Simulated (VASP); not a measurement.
Here is a VASP 6.6.1 calculation.

INCAR

```
  PREC = Accurate
  ENCUT = 520
  EDIFF = 1E-7
  ISMEAR = 0
  SIGMA = 0.02
  LREAL = False
  LASPH = True
  NELM = 120
  ALGO = Normal
  ISIF = 2
  LWAVE = False
  LCHARG = False
  GGA = PE
  IBRION = 2
  NSW = 80
  EDIFFG = -0.03
  GGA_COMPAT = False
  NELMIN = 4
  NELMDL = -8
```

The input KPOINTS:

```
regular mesh
0
Gamma
  3 3 1
```

The input POSCAR:

```
H7C16N
1.0
    5.0487420000      0.0000000000      0.0000000000
    2.5243710000      4.3723390000      0.0000000000
    0.0000000000      0.0000000000     16.6764260000
H C N
7 16 1
Selective dynamics
Direct
    0.1666667000      0.1666667000      0.0599649000  F F F
    0.6666667000      0.1666667000      0.0599649000  F F F
    0.1666667000      0.6666667000      0.0599649000  F F F
    0.6666667000      0.6666667000      0.0599649000  F F F
    0.3793820000      0.2163706000      0.3925557000  T T T
    0.4173614000     -0.1230154000      0.3925557000  T T T
    0.7181065000     -0.0859763000      0.3925557000  T T T
    0.1666667000      0.1666667000      0.1259263000  F F F
    0.6666667000      0.1666667000      0.1259263000  F F F
    0.1666667000      0.6666667000      0.1259263000  F F F
    0.6666667000      0.6666667000      0.1259263000  F F F
   -0.1666667000      0.3333333000      0.1568253000  F F F
    0.3333333000      0.3333333000      0.1568253000  F F F
   -0.1666667000      0.8333333000      0.1568253000  F F F
    0.3333333000      0.8333333000      0.1568253000  F F F
   -0.1666667000      0.3333333000      0.2495223000  T T T
    0.3333333000      0.3333333000      0.2495223000  T T T
   -0.1666667000      0.8333333000      0.2495223000  T T T
    0.3333333000      0.8333333000      0.2495223000  T T T
    0.0000000000      0.0000000000      0.2804213000  T T T
    0.5000000000      0.0000000000      0.2804213000  T T T
    0.0000000000      0.5000000000      0.2804213000  T T T
    0.5000000000      0.5000000000      0.2804213000  T T T
    0.5049500000      0.0024596000      0.3697690000  T T T
```

Potentials or basis: VASP PAW PBE potentials, release 64 (H, C, N).

The run is started by

```console
$ cat potpaw_PBE.64/H/POTCAR potpaw_PBE.64/C/POTCAR potpaw_PBE.64/N/POTCAR > POTCAR
$ mpirun -np 1 vasp_std > vasp.out
```

Q: Predict the band gap on the k mesh.

A: Zero (bands 38 and 39 overlap by 0.14 eV).

Q: Predict the energy gained by relaxing.

A: 40.9 meV/atom.

Final structure:
```xyz
24
Lattice="5.0487 0.0000 0.0000 2.5244 4.3723 0.0000 0.0000 0.0000 16.6764" Properties=species:S:1:pos:R:3 pbc="T T T"
H     1.2622    0.7287    1.0000
H     3.7866    0.7287    1.0000
H     2.5244    2.9149    1.0000
H     5.0487    2.9149    1.0000
H     2.4362    1.0014    6.4471
H     4.2617    3.7889    6.4624
H     5.9853    3.9759    6.4394
C     1.2622    0.7287    2.1000
C     3.7866    0.7287    2.1000
C     2.5244    2.9149    2.1000
C     5.0487    2.9149    2.1000
C     5.0487    1.4574    2.6153
C     2.5244    1.4574    2.6153
C     6.3109    3.6436    2.6153
C     3.7866    3.6436    2.6153
C     5.0511    1.4577    4.3879
C     2.5270    1.4727    4.1778
C     6.3254    3.6358    4.1772
C     3.7752    3.6375    4.1810
C     2.5249    4.3571    4.6256
C     2.5277    0.0009    4.6482
C     1.2790    2.1934    4.6259
C     3.7764    2.1955    4.6218
N     2.5399    0.0054    6.1467
```

Caveat: the k points lie up to 0.48 Å⁻¹ apart; there is no dipole correction, which matters where the two faces differ.

Timing: the PBE relaxation behind this (24 atoms in its input) needed 32 min of wall time on one MPI rank of virtual AMD Turin. The host was shared with other jobs, which can slow a run.
